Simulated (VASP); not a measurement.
A run of VASP 6.6.1:

Contents of INCAR:

```
ALGO = Normal
EDIFF = 1E-6
ENCUT = 500
GGA = RE
GGA_COMPAT = False
ISIF = 2
ISMEAR = -1
LASPH = True
LCHARG = False
LREAL = False
LWAVE = False
NBANDS = 18
NELM = 120
PREC = Accurate
SIGMA = 0.1
```

File KPOINTS:

```
k-points
0
Gamma
  9 9 9
```

POSCAR

```
Sc
1.0
    0.0000000000      3.3926538185      3.3926538185
    3.3926538185      0.0000000000      3.3926538185
    3.3926538185      3.3926538185      0.0000000000
Sc
2
Direct
    0.1250000000      0.1250000000      0.1250000000
    0.8750000000      0.8750000000      0.8750000000
```

Potentials or basis: VASP PAW PBE potentials, release 64 (Sc_sv).

Launch:

```bash
$ cat potpaw_PBE.64/Sc_sv/POTCAR > POTCAR
$ mpirun -np 1 vasp_std > vasp.out
```

Hardware: 1 thread of Intel(R) Xeon(R) Processor (Emerald Rapids) (shared host).

Question: How long does it take, and how much memory?

Answer: Wall time 33 s on 1 thread of Intel(R) Xeon(R) Processor (Emerald Rapids), with other jobs on the host, peak memory 0.21 GiB. Counts: scf iterations 12, k points 35.
